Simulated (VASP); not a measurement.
CdS: single point with HSE06

Crystal: CdS.

```
Cd S
1.0
     0.00000    2.72678    2.72678
     2.72678    0.00000    2.72678
     2.72678    2.72678    0.00000
Cd S
1 1
Direct
  0.00000 0.00000 0.00000
  0.50000 0.50000 0.50000
```

| Quantity | Value |
| --- | --- |
| Program | VASP 6.6.1 |
| Task | single point |
| Functional | HSE06 |
| Potentials or basis | VASP PAW PBE potentials, release 64 (Cd, S) |
| Cutoff | 520 eV |
| k mesh | 4 × 4 × 4 |
| Occupations | gaussian, width 0.01 eV |
| Spin | no spin polarisation |
| Dipole correction | no |
| Grid for exact exchange (PRECFOCK) | Normal |
| Further INCAR settings | ALGO = Normal; EDIFF = 1e-07; NBANDS = 16 |
| Share of exact exchange | 0.25 |
| Screening parameter | 0.2079 1/Å |

```
Pressure               : 0.8 GPa
Band gap on the k mesh : 1.22 eV (least direct gap 2.76 eV)
```

Levels at points of the mesh, in eV from the valence-band top:
```csv
k point,band 7,band 8,band 9,band 10,band 11,band 12
"(0.00, 0.00, 0.00)",-0.76,-0.76,-0.76,2.00,10.36,10.36
"(0.50, 0.00, 0.00)",-5.30,0.00,0.00,4.44,7.01,7.01
"(0.50, 0.50, 0.00)",-4.64,-2.31,-2.31,1.22,6.92,11.38
```

Run time: 5.3 min on 1 thread of Intel(R) Xeon(R) Platinum 8488C (Sapphire Rapids) (shared host), peak memory 0.26 GiB.

Caveat: the k points lie up to 0.50 Å⁻¹ apart; the structure was generated, so it needn't be the stable form of CdS; the PAW data sets were made with another functional, which shifts forces and pressure a little. A k mesh can miss the band edges.
